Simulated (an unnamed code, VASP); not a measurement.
# Al4O in VASP and in the unnamed code

```
Al O
1.0
     5.34532    0.13157    0.50415
    -2.56322    4.69325   -0.50853
     0.59261   -0.34524    8.21945
Al O
8 2
Direct
  0.46422 0.04420 0.32221
  0.53998 0.93431 0.62133
  0.95615 0.53630 0.32223
  0.06576 0.45936 0.62109
  0.45578 0.54455 0.32544
  0.56465 0.43578 0.61205
  0.97994 0.02028 0.20178
  0.05807 0.94074 0.78108
  0.02919 0.97085 0.99069
  0.88626 0.11364 0.70211
```

Change from the starting cell: cell x2, atoms moved at random (sigma 0.15 Å) and cell strained at random (1.5 %), then relaxed without symmetry.

Alike in both runs: functional PBE; k mesh 6 × 6 × 4; occupations gaussian, width 0.2 eV; no spin polarisation.

The unnamed code relaxed the structure, and its values are those at the end. VASP's run is a single point on that final structure, the one shown.

|  | VASP | unnamed code |
| --- | --- | --- |
| version | VASP 6.6.1 | unnamed code |
| potentials or method | VASP PAW PBE potentials, release 64 (Al, O), cutoff 520 eV | scalar-relativistic, plane waves, PAW |
| valence electrons in the cell | 36 | 36 |

```csv
,VASP,unnamed code,unnamed code less VASP
gap on the k mesh at the Fermi level (eV),none,none,-
pressure (GPa),0.0,0.0,+0.03
rms of the force components (eV/Å),0.009,0.003,-0.0062
```

A gap of «none» marks a metal or a gap that the smearing closes.

Cost of the runs:

- unnamed code: 273 s of wall time on 1 thread of an AMD EPYC 9R45 (Zen 5), started by `dft run input.yaml --threads 1 --pin off --max-ram 2560MiB --backend cpu --events-out ev --progress --plain --runs-dir out`.

Each time is that of a single run on a host shared with other jobs, which can slow it. The unnamed code's time covers its whole relaxation, of 25 steps. The unnamed code was a development build.
